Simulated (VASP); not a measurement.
Pd:

```xyz
2
Lattice="-2.4186 2.4186 1.3206 2.4186 -2.4186 1.3206 2.4186 2.4186 -1.3206" Properties=species:S:1:pos:R:3 pbc="T T T"
Pd    0.0000    0.0000    0.0000
Pd    0.0000    2.4186    0.6603
```

| Item | Value |
| --- | --- |
| Program | VASP 6.6.1 |
| Task | relaxation of cell and atoms |
| Functional | revPBE |
| Potentials or basis | VASP PAW PBE potentials, release 64 (Pd) |
| Cutoff | 600 eV |
| k mesh | 13 × 13 × 9 |
| Occupations | fermi-dirac, width 0.05 eV |
| Spin | collinear spin |
| Starting moments | [0.5, -0.5] μB |

At the start: pressure 18.3 GPa; volume 15.45 Å³/atom.

Q: How do energy, volume and symmetry change on relaxing?

A: Over 9 steps the energy falls by 92.3 meV/atom and the volume is 17.23 Å³/atom (+11.5 %); space group I4_1/amd (No. 141, to 0.1 Å) before and after; moment 0.00 μB per cell.

Step by step:
| step | energy change (eV) | largest force (eV/Å) | pressure (GPa) | volume (Å³) |
| --- | --- | --- | --- | --- |
| 1 | 0.0000 | 0.0003 | 18.29 | 30.90 |
| 2 | 0.0225 | 0.0013 | -11.34 | 39.47 |
| 3 | -0.1839 | 0.0009 | -0.47 | 34.58 |
| 4 | -0.1840 | 0.0009 | -0.11 | 34.49 |
| 5 | -0.1839 | 0.0008 | 0.15 | 34.42 |
| 6 | -0.1845 | 0.0003 | 0.23 | 34.39 |
| 7 | -0.1845 | 0.0002 | 0.24 | 34.39 |
| 8 | -0.1845 | 0.0003 | -0.14 | 34.51 |
| 9 | -0.1846 | 0.0003 | 0.00 | 34.46 |

Final structure:
```cif
data_structure
_symmetry_space_group_name_H-M 'P 1'
_symmetry_Int_Tables_number 1
_cell_length_a 3.8161
_cell_length_b 3.8161
_cell_length_c 3.8131
_cell_angle_alpha 97.246
_cell_angle_beta 97.246
_cell_angle_gamma 138.407
_cell_volume 34.46
loop_
_atom_site_label
_atom_site_type_symbol
_atom_site_fract_x
_atom_site_fract_y
_atom_site_fract_z
_atom_site_occupancy
Pd1 Pd 0.00001 0.99999 0.00000 1
Pd2 Pd 0.74999 0.25001 0.50000 1
```

Caveat: the PAW data sets were made with another functional, which shifts forces and pressure a little.

The revPBE cell relaxation behind this (2 atoms in its input) needed 8.4 min (wall time) on 4 MPI ranks of AMD EPYC 9R45 (Zen 5). The command was `mpirun -np 4 vasp_std > vasp.out`. The host was shared, so the time is rough.
